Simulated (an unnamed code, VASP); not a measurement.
## Two plane-wave programs on NaHgF3

Contents of INCAR:

```
PREC = Accurate
ENCUT = 1130
EDIFF = 1E-6
ISMEAR = 0
SIGMA = 0.01
LREAL = False
LASPH = True
NELM = 120
ALGO = Normal
ISIF = 2
LWAVE = False
LCHARG = False
GGA = PE
NBANDS = 33
GGA_COMPAT = False
```

Contents of KPOINTS:

```
Automatic mesh
0
Gamma
  6 6 6
```

The input POSCAR:

```
NaHgF3
1.0
    4.5609942471      0.0000000000      0.0000000000
    0.0000000000      4.5609942471      0.0000000000
    0.0000000000      0.0000000000      4.5609942471
Na Hg F
1 1 3
Direct
    0.0000000000      0.0000000000      0.0000000000
    0.5000000000      0.5000000000      0.5000000000
    0.5000000000      0.5000000000      0.0000000000
    0.5000000000      0.0000000000      0.5000000000
    0.0000000000      0.5000000000      0.5000000000
```

Input for the unnamed code:

```yaml
crystal:
  lattice:
    - [4.5609942471, 0.0, 0.0]
    - [0.0, 4.5609942471, 0.0]
    - [0.0, 0.0, 4.5609942471]
  atoms:
    - { symbol: Na, position: [0.0, 0.0, 0.0] }
    - { symbol: Hg, position: [0.5, 0.5, 0.5] }
    - { symbol: F, position: [0.5, 0.5, 0.0] }
    - { symbol: F, position: [0.5, 0.0, 0.5] }
    - { symbol: F, position: [0.0, 0.5, 0.5] }
kpoints:
  mp_grid: { grid: [6, 6, 6] }
hamiltonian:
  xc: pbe
scf:
  occupations: { method: fixed }
  n_extra_bands: 5
output:
  forces: true
  stress: true
  eigenvalues: true
```

Alike in both runs: task single point; functional PBE; k mesh 6 × 6 × 6; no spin polarisation.

```csv
,VASP,unnamed code
version,VASP 6.6.1,unnamed code
potentials or method,"VASP PAW PBE potentials, release 64 (Na_sv, Hg_sv_GW, F)","plane waves, PAW"
plane-wave cutoff (eV),1130,420
occupations,"gaussian, width 0.01 eV",fixed
valence electrons in the cell,50,50
```

The unnamed code gave:

| Property | Result |
| --- | --- |
| gap on the k mesh at the Fermi level (eV) | 0.40 |
| pressure (GPa) | 0.0 |

Question: What did VASP give for the same quantities?

Answer: gap on the k mesh at the Fermi level (eV): 0.39; pressure (GPa): -0.1.

Neither program's run includes spin-orbit coupling.

How long it took:

- unnamed code: 1.3 s of wall time on 2 threads of an Arm Neoverse V2, started by `dft run input.yaml --threads 2 --pin off --max-ram 3686MiB --backend cpu --events-out ev --progress --plain --runs-dir out`.

Each run was timed once on a shared host, so it is rough. A run may also have computed things that aren't shown. The unnamed code was a development build.
